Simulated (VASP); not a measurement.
Here is a VASP 6.6.1 calculation.

Contents of INCAR:

```
ALGO = Normal
EDIFF = 1E-6
ENCUT = 520
ISIF = 2
ISMEAR = -1
LASPH = T
LCHARG = T
LELF = T
LREAL = Auto
LVHAR = T
LWAVE = F
NBANDS = 64
NELM = 100
PREC = Accurate
SIGMA = 0.17
```

The input KPOINTS:

```
k-points
0
Gamma
  3 3 3
```

Contents of POSCAR:

```
Al2O3
1.0
   -2.4091640000     -1.3909320000      8.7630980000
    2.4091640000     -1.3909320000      8.7630980000
    0.0000000000      2.7818630000      8.7630980000
Al O
8 12
Direct
    0.2236471130      0.0140308311      0.2798102775
    0.1880873337     -0.1449327513      0.1661207218
    0.4176494102      0.1078739030      0.4401968009
    0.5195350942      0.2369889496      0.5189951846
    0.7457195873      0.4818521212      0.7936655298
    0.6534019148      0.4018623766      0.6658850099
    0.8809799962      0.6600734909      0.8945805775
    1.0153746021      0.7432885175      0.9940391782
    0.4086139192      0.7456187889      0.7151176061
    0.7195181904      0.0769716473      1.0560057066
    1.0302441395      0.3850410732      0.4603984781
    0.2611266374      0.4004695796      0.9416838102
    0.9671761307     -0.0494420821      0.6916967714
    0.6394412387      0.6556709350      0.3017089505
    0.8738226732      0.2663090295      0.2408981569
    0.2201441257      0.6725832290      0.4796868303
    0.4683036573      0.0007555783      0.8931530779
    0.7341017640     -0.1516411742      0.5536444725
    0.4459995857      0.4455014876      0.2134962689
    0.1559125019      0.1699007567      0.7911547360
```

Potentials or basis: VASP PAW LDA potentials, release 64 (Al, O).

Command:

```console
$ cat potpaw_LDA.64/Al/POTCAR potpaw_LDA.64/O/POTCAR > POTCAR
$ mpirun -np 1 vasp_std > vasp.out
```

(1) Estimate the pressure.

(2) What does it give for the largest force?

## Answers

(1) -5.1 GPa.

(2) 4.253 eV/Å.

Caveat: the k points lie up to 0.51 Å⁻¹ apart; forces of over 1 eV/Å act on the atoms, so gaps and moduli don't describe the material at rest.

The LDA single point behind this (20 atoms in its input) needed 21 min on one MPI rank of Intel Xeon Platinum 8488C (Sapphire Rapids). The host was shared with other jobs, which can slow a run.
